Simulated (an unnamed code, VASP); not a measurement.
# AlCd: VASP beside the unnamed code

```
CELL_PARAMETERS angstrom
1.89469 1.09390 3.14438
-1.89469 1.09390 3.14438
0.00000 -2.18780 3.14438
ATOMIC_POSITIONS crystal
Al 0.50990 0.50200 0.50107
Cd 0.01552 0.98226 0.00712
```

Change from the starting cell: atoms moved at random, drawn with an rms of 0.05 Å.

Alike in both runs: task single point; functional PBE; k mesh 9 × 9 × 9; occupations fermi-dirac, width 0.05 eV; no spin polarisation.

```csv
,VASP,unnamed code
version,VASP 6.6.1,unnamed code
potentials or method,"VASP PAW PBE potentials, release 64 (Al, Cd), cutoff 520 eV","all-electron LAPW, scalar-relativistic"
```

|  | VASP | unnamed code | unnamed code less VASP |
| --- | --- | --- | --- |
| gap on the k mesh at the Fermi level (eV) | none | none | - |
| pressure (GPa) | 11.2 | 11.0 | -0.25 |
| traceless stress, the component that is largest in VASP (GPa) | -0.11 | -0.08 | +0.036 |
| rms of the force components (eV/Å) | 0.175 | 0.174 | -0.0013 |

Atom by atom the forces differ by 0.001 eV/Å (rms over components). A gap of «none» marks a metal or a gap that the smearing closes. The unnamed code ran all-electron here, and VASP with PAW potentials.

How long it took:

|  | VASP | unnamed code |
| --- | --- | --- |
| wall time | not given | 88 s |
| run on | 1 core | 1 thread |
| processor | Intel Xeon Platinum 8488C (Sapphire Rapids) | Arm Neoverse V2 |
| launch command | `mpirun -np 1 vasp_std > vasp.out` | `dft run input.yaml --threads 1 --pin off --max-ram 3072MiB --backend cpu --events-out ev --progress --plain --runs-dir out` |

Each run was timed once on a host shared with other jobs, which can slow it. A run may also have computed things that aren't shown. The unnamed code was a development build. These times show the scale of the cost.
